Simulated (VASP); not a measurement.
Here is a VASP 6.6.1 calculation.

INCAR

```
PREC = Accurate
ENCUT = 520
EDIFF = 1E-6
ISMEAR = 0
SIGMA = 0.01
LREAL = Auto
LASPH = T
NELM = 150
ALGO = Normal
ISIF = 2
LWAVE = F
LCHARG = T
ISPIN = 2
MAGMOM = 0.25 0 0 0 0 0 0 0 0 0 0 0 0 0 0 0 0.25 0 0 0 0 0.25 0.25 0 0 0 0 0 0 0 0 0 0 0 0 0 0 0 0 0 0 0 0 0 0 0 0
LORBIT = 11
GGA = PE
LELF = T
LVHAR = T
NELECT = 425.0
NBANDS = 246
LUSENCCL = F
```

KPOINTS

```
Automatic mesh
0
Gamma
  3 3 3
```

The input POSCAR:

```
Zn24O23
1.0
   -3.2793907958      5.6800714764      5.2932332175
   -3.2793907959     -5.6800714763      5.2932332175
    6.5587815918     -0.0000000001      5.2932332175
Zn O
24 23
Direct
    0.3203439671      0.6536773004      0.4870106338
    0.6673621465      0.4985725925      0.3325315161
    0.0002551153      0.8321942898      0.6690774802
    0.1652392592      0.4991981827      0.8340288132
    0.4988609565      0.8357441469      0.1669217820
    0.1658648494      0.0006954798      0.3319059258
    0.5024108136      0.3335884487      0.6655276232
    0.8357398860      0.6667853673      0.0009086126
    0.8342419459      0.1690732194      0.5001187007
    0.3334520340      0.1675752792      0.0024065527
    0.6660854323     -0.0005812344      0.8327520990
    0.0002289548      0.3335622882      0.1668956215
    0.3330471165      0.4980566450      0.1657497334
    0.6689032344      0.3317444211      0.0014402209
   -0.0009169332      0.6663804498      0.3313899783
    0.1647233117      0.3324164001      0.4997137832
    0.5043972606      0.6548098285      0.8526793126
    0.1667983411      0.8345898245      0.0019527393
    0.5012564912      0.1686194060      0.3334650077
    0.8352860727      0.5001316744      0.6679231579
    0.8347735542      0.0022365677      0.1650777545
    0.3214764952      0.0193459793      0.6710639273
    0.6860126460      0.8377305940      0.4881431619
   -0.0015889122      0.1681068876      0.8355699011
    0.7918098030      0.6259297152      0.4608433646
    0.1266003015      0.9589191130      0.7935997844
    0.2925963818      0.6275100312      0.9584764697
    0.6255857796      0.9602664511      0.2932669682
    0.2941766979      0.1251431363      0.4592630485
    0.6269331178      0.4599336349      0.7922524463
    0.9596454902      0.7943204159      0.1270580105
    0.9603913439      0.2929788235      0.6276537492
    0.4609870826      0.2937246772      0.1263121569
    0.7918773225      0.1252106559      0.9585439892
    0.1274594485      0.4607927819      0.2941261152
    0.4605653063      0.6274769059      0.2929007055
    0.7936166391      0.4602501702      0.1261982996
    0.1262340388      0.7938986396      0.4608102393
    0.2941435726      0.4595673721      0.6272319730
    0.6262967850      0.7930800238      0.9595511207
    0.2931904090      0.9604425640      0.1266923997
    0.6271092307      0.2933590663      0.4598570756
    0.9600257330      0.6265237423      0.7937758973
    0.9595316330      0.1269499725      0.2935835035
    0.4597466904      0.1262177873      0.7929634516
    0.7928844540      0.9596301183      0.6264133571
    0.1269168368      0.2928649663      0.9602833058
```

Potentials or basis: VASP PAW PBE potentials, release 64 (Zn, O).

Command:

```sh
$ cat potpaw_PBE.64/Zn/POTCAR potpaw_PBE.64/O/POTCAR > POTCAR
$ mpirun -np 1 vasp_std > vasp.out
```

Task: Predict the net moment.

Result: 0.48 μB per cell.

Task: What does it give for the largest force?

Result: 0.055 eV/Å.

Forces in eV/Å, atoms in the order of the input:
```
Zn   0.000  0.000  0.026
Zn  -0.001 -0.008  0.000
Zn  -0.009 -0.003  0.002
Zn  -0.007  0.005  0.000
Zn   0.002  0.010  0.002
Zn   0.008  0.003  0.000
Zn   0.008 -0.006  0.002
Zn   0.005 -0.010  0.000
Zn   0.006  0.009  0.000
Zn  -0.011  0.001  0.000
Zn   0.000  0.000 -0.010
Zn   0.000  0.000  0.007
Zn  -0.005 -0.002  0.001
Zn  -0.003 -0.001 -0.005
Zn   0.004 -0.003  0.001
Zn   0.001  0.005  0.001
Zn  -0.041 -0.036 -0.006
Zn   0.001  0.002 -0.002
Zn   0.001 -0.002 -0.002
Zn  -0.002  0.000 -0.002
Zn   0.002 -0.002 -0.005
Zn  -0.010  0.054 -0.006
Zn   0.052 -0.018 -0.006
Zn   0.001  0.003 -0.005
O    0.009  0.011 -0.014
O    0.019 -0.003 -0.014
O    0.005 -0.014 -0.014
O   -0.012 -0.015 -0.014
O   -0.014  0.003 -0.014
O   -0.007  0.018 -0.014
O    0.000 -0.002  0.001
O    0.002  0.001  0.001
O   -0.002  0.001  0.001
O    0.000  0.000  0.003
O    0.000  0.000  0.008
O   -0.021  0.005  0.016
O   -0.006 -0.008  0.003
O    0.006 -0.021  0.016
O    0.015  0.016  0.016
O    0.000  0.002  0.008
O    0.003  0.003 -0.002
O    0.001 -0.004 -0.002
O   -0.004  0.001 -0.002
O    0.010 -0.001  0.003
O    0.002  0.000  0.008
O   -0.001 -0.001  0.008
O   -0.004  0.009  0.003
```

Caveat: the cell carries a net charge on a neutralising background, which shifts energy and pressure; the cell differs from its parent crystal (atoms taken out, then relaxed in part).

Cost: the PBE single point behind this (47 atoms in its input) needed 11 min of wall time on one NVIDIA H100 GPU, with one MPI rank of AMD EPYC 7R13 (Zen 3). The host and GPU were shared with other jobs, which can slow a run.
